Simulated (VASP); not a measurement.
# GaWO4 (F-43m) in VASP: single point with PBE

Aim: the single point of GaWO4 with PBE.

Program: VASP 6.6.1. These are calculated values, not measurements. Logs are shortened: lines on timing, memory, paths and dates and some standing lists are left out, and cuts for length are marked.

**1. The cell of the first run**

It takes space group F-43m (No. 216, cubic). The conventional cell has a = 6.228 Å, b = 6.228 Å, c = 6.228 Å, α = 90.00°, β = 90.00°, γ = 90.00°. Within 3.4 Å of Ga (site symmetry -43m) lie 12 O at 2.58 Å and 4 W at 2.70 Å. W (site symmetry -43m) has 12 O at 2.58 Å and 4 Ga at 2.70 Å within 3.4 Å. Within 2.9 Å of O (site symmetry 3m) lie 6 O at 2.18 to 2.22 Å and 3 W at 2.58 Å and 3 Ga at 2.58 Å.

The cell was generated, and may not be a known phase.

**2. Single point, PBE**

INCAR

```
SYSTEM = GaWO4
PREC = Accurate
ENCUT = 600
EDIFF = 1E-6
ISMEAR = 0
SIGMA = 0.15
LREAL = .FALSE.
LASPH = .TRUE.
NELM = 120
ALGO = Normal
ISIF = 2
LWAVE = .FALSE.
LCHARG = .FALSE.
GGA = PE
NBANDS = 34
GGA_COMPAT = .FALSE.
```

KPOINTS

```
regular mesh
0
G
  3 3 3
  0 0 0
```

POSCAR

```
GaWO4
1.0
    0.0000000000      3.1139490137      3.1139490137
    3.1139490137      0.0000000000      3.1139490137
    3.1139490137      3.1139490137      0.0000000000
Ga W O
1 1 4
Direct
    0.2500000000      0.2500000000      0.2500000000
    0.0000000000      0.0000000000      0.0000000000
    0.6262744408      0.1211766777      0.6262744408
    0.6262744408      0.6262744408      0.1211766777
    0.6262744408      0.6262744408      0.6262744408
    0.1211766777      0.6262744408      0.6262744408
```

Potentials or basis: VASP PAW PBE potentials, release 64 (Ga_d, W_sv, O).

Run with:

```
cat potpaw_PBE.64/Ga_d/POTCAR potpaw_PBE.64/W_sv/POTCAR potpaw_PBE.64/O/POTCAR > POTCAR
mpirun -np 1 vasp_std > vasp.out
```

OUTCAR:

```text
SYSTEM = GaWO4
   PREC = Accurate
   ENCUT = 600
   EDIFF = 1E-6
   ISMEAR = 0
   LREAL = .FALSE.
   LASPH = .TRUE.
   NELM = 120
   ISIF = 2
   GGA = PE

 ion  position               nearest neighbor table
   1  0.250  0.250  0.250-   2 2.70   2 2.70   2 2.70   2 2.70
   2  0.000  0.000  0.000-   3 2.58   4 2.58   6 2.58   5 2.58   5 2.58   5 2.58   3 2.58   3 2.58
                             6 2.58   4 2.58   4 2.58   6 2.58   1 2.70   1 2.70   1 2.70   1 2.70
   3  0.626  0.121  0.626-   2 2.58   2 2.58   2 2.58
   4  0.626  0.626  0.121-   2 2.58   2 2.58   2 2.58
   5  0.626  0.626  0.626-   2 2.58   2 2.58   2 2.58
   6  0.121  0.626  0.626-   2 2.58   2 2.58   2 2.58

  LATTYP: Found a face centered cubic cell.
 ALAT       =     6.2278980274

  Lattice vectors:

 A1 = (   0.0000000000,   3.1139490137,   3.1139490137)
 A2 = (   3.1139490137,   0.0000000000,   3.1139490137)
 A3 = (   3.1139490137,   3.1139490137,   0.0000000000)

Analysis of symmetry for initial positions (statically):
=====================================================================
 Subroutine PRICEL returns:
 Original cell was already a primitive cell.

 Routine SETGRP: Setting up the symmetry group for a
 face centered cubic supercell.

 Subroutine GETGRP returns: Found 24 space group operations
 (whereof 24 operations were pure point group operations)
 out of a pool of 48 trial point group operations.

The static configuration has the point symmetry T_d .

Analysis of symmetry for dynamics (positions and initial velocities):
=====================================================================
 Subroutine PRICEL returns:
 Original cell was already a primitive cell.

 Routine SETGRP: Setting up the symmetry group for a
 face centered cubic supercell.

 Subroutine GETGRP returns: Found 24 space group operations
 (whereof 24 operations were pure point group operations)
 out of a pool of 48 trial point group operations.

The dynamic configuration has the point symmetry T_d .

 Subroutine INISYM returns: Found 24 space group operations
 (whereof 24 operations are pure point group operations),
 and found     1 'primitive' translations

----------------------------------------------------------------------------------------

                                     Primitive cell
[... 77 lines left out ...]
   NELM   =    120;   NELMIN=  2; NELMDL= -5     # of ELM steps
   EDIFF  = 0.1E-05   stopping-criterion for ELM
   LREAL  =      F    real-space projection
   EDIFFG = 0.1E-04   stopping-criterion for IOM
   NSW    =      0    number of steps for IOM
   IBRION =     -1    ionic relax: 0-MD 1-quasi-New 2-CG
   NFREE  =      0    steps in history (QN), initial steepest desc. (CG)
   ISIF   =      2    stress and relaxation
   ISYM   =      2    0-nonsym 1-usesym 2-fastsym
   POTIM  = 0.5000    time-step for ionic-motion
   TEBEG  =    0.0;   TEEND  =   0.0 temperature during run
   PSTRESS=    0.0 pullay stress
   NELECT =      51.0000    total number of electrons
   NUPDOWN=      -1.0000    fix difference up-down
   EMIN   =  10.00;   EMAX   =-10.00  energy-range for DOS
   EFERMI =   0.00;   METHOD = LEGACY
   ISMEAR =     0;   SIGMA  =   0.15  broadening in eV -4-tet -1-fermi 0-gaus
   EFERMI_NEDOS =   21; number of points for ismear=-14 and -15
   IALGO  =     38    algorithm
   IMIX   =      4    mixing-type and parameters
     AMIX     =   0.40;   BMIX     =  1.00
     AMIX_MAG =   1.60;   BMIX_MAG =  1.00
  volume/ion in A,a.u.               =      10.06        67.92
  Fermi-wavevector in a.u.,A,eV,Ry     =   1.547427  2.924212 32.579546  2.394529
  Thomas-Fermi vector in A             =   2.652522
   LORBIT       =      0    0 simple, 1 ext, 2 COOP (PROOUT), +10 PAW based schemes
   GGA     = PE    functional components
   LHFCALC =     F    Hartree Fock is set to
   AEXX    =    0.0000 exact exchange contribution
   IVDW    =     0    specifies the selected vdW correction
   LEPSILON=     F    determine dielectric tensor
   LRPA    =     F    only Hartree local field effects (RPA)
 non-spin polarized calculation
 Gauss-broadening in eV      SIGMA  =   0.15
  energy-cutoff  :      600.00
  volume of cell :       60.39
 maximum number of plane-waves:      2016
   NGX = 17   NGY = 17   NGZ = 17

 number of electron      50.9999991 magnetization

 Free energy of the ion-electron system (eV)
  ---------------------------------------------------
  ext. energy  EPLUGINS =         0.00000000
  ---------------------------------------------------
  free energy    TOTEN  =       -29.38880495 eV

  energy without entropy =      -29.28537999  energy(sigma->0) =      -29.33709247

 E-fermi :   6.8545     XC(G=0): -12.6675

 val. band max:        6.8289046262   @ k =   0.3333   0.3333   0.0000
 cond. band min:       6.9316141389   @ k =  -0.3333   0.3333   0.0000
 fundamental gap:      0.1027095128
 Fermi energy:         6.8545467186

 k-point     1 :       0.0000    0.0000    0.0000
  band No.  band energies     occupation
      1     -68.5380      2.00000
      2     -32.6026      2.00000
      3     -32.6026      2.00000
      4     -32.6026      2.00000
      5     -13.9234      2.00000
      6     -10.0224      2.00000
[... 137 lines left out ...]
     33      12.3027      0.00000
     34      13.8391      0.00000

------------------------ aborting loop because EDIFF is reached ----------------------------------------

  FORCE on cell =-STRESS in cart. coord.  units (eV):
  Direction    XX          YY          ZZ          XY          YZ          ZX
  --------------------------------------------------------------------------------------
  -------------------------------------------------------------------------------------
  Total        0.0313474      0.0313474      0.0313474     -0.0000000     -0.0000000      0.0000000
  in kB        0.8316643      0.8316643      0.8316643     -0.0000000     -0.0000000      0.0000000
  external PRESSURE =       0.8316643 kB  Pullay stress =       0.0000000 kB

 VOLUME and BASIS-vectors are now :
 -----------------------------------------------------------------------------
  energy-cutoff  :      600.00
  volume of cell :       60.39
      direct lattice vectors                 reciprocal lattice vectors
     0.000000000  3.113949014  3.113949014    -0.160567818  0.160567818  0.160567818
     3.113949014  0.000000000  3.113949014     0.160567818 -0.160567818  0.160567818
     3.113949014  3.113949014  0.000000000     0.160567818  0.160567818 -0.160567818

 POSITION                                       TOTAL-FORCE (eV/Angst)
 -----------------------------------------------------------------------------------
      1.55697      1.55697      1.55697         0.000000      0.000000      0.000000
      0.00000      0.00000      0.00000         0.000000      0.000000      0.000000
      2.32752      3.90037      2.32752        -0.000919      0.000919     -0.000919
      2.32752      2.32752      3.90037        -0.000919     -0.000919      0.000919
      3.90037      3.90037      3.90037         0.000919      0.000919      0.000919
      3.90037      2.32752      2.32752         0.000919     -0.000919     -0.000919
 -----------------------------------------------------------------------------------
    total drift:                               -0.000001     -0.000001     -0.000001

  FREE ENERGIE OF THE ION-ELECTRON SYSTEM (eV)
  ---------------------------------------------------
  free  energy   TOTEN  =       -29.3888049531 eV

  energy  without entropy=      -29.2853799937  energy(sigma->0) =      -29.33709247
```

stdout:

```text
POSCAR found type information on POSCAR GaW O
 POSCAR found :  3 types and       6 ions
 scaLAPACK will be used
 LDA part: xc-table for (Slater+PW92), standard interpolation
 POSCAR, INCAR and KPOINTS ok, starting setup
 FFT: planning ... GRIDC
 FFT: planning ... GRID_SOFT
 FFT: planning ... GRID
 WAVECAR not read
 entering main loop
```

Run time: 22 s. Hardware: 1 thread of Intel Xeon 8481C, shared host; peak memory 0.2 GiB.

Results:

| Quantity | Value |
| --- | --- |
| Free energy | -29.3888 eV |
| Pressure | 0.1 GPa |
| Band gap on the k mesh | zero (an odd number of electrons rules out a gap without spin polarisation) |

Levels at points of the mesh, in eV from the Fermi level:
```csv
k point,band 24,band 25,band 26,band 27,band 28,band 29
"(0.00, 0.00, 0.00)",-0.25,-0.25,-0.25,0.97,0.97,0.97
```

Caveat: the k points lie up to 0.58 Å⁻¹ apart, too coarse for converged energies and pressures of a metal; spin-orbit coupling is left out, which moves the levels of the heavy elements; an odd number of electrons without spin polarisation forces a metal; a magnetic or distorted state may lie lower.

The gap in the log of VASP goes by the Fermi energy; the results here count the filled bands.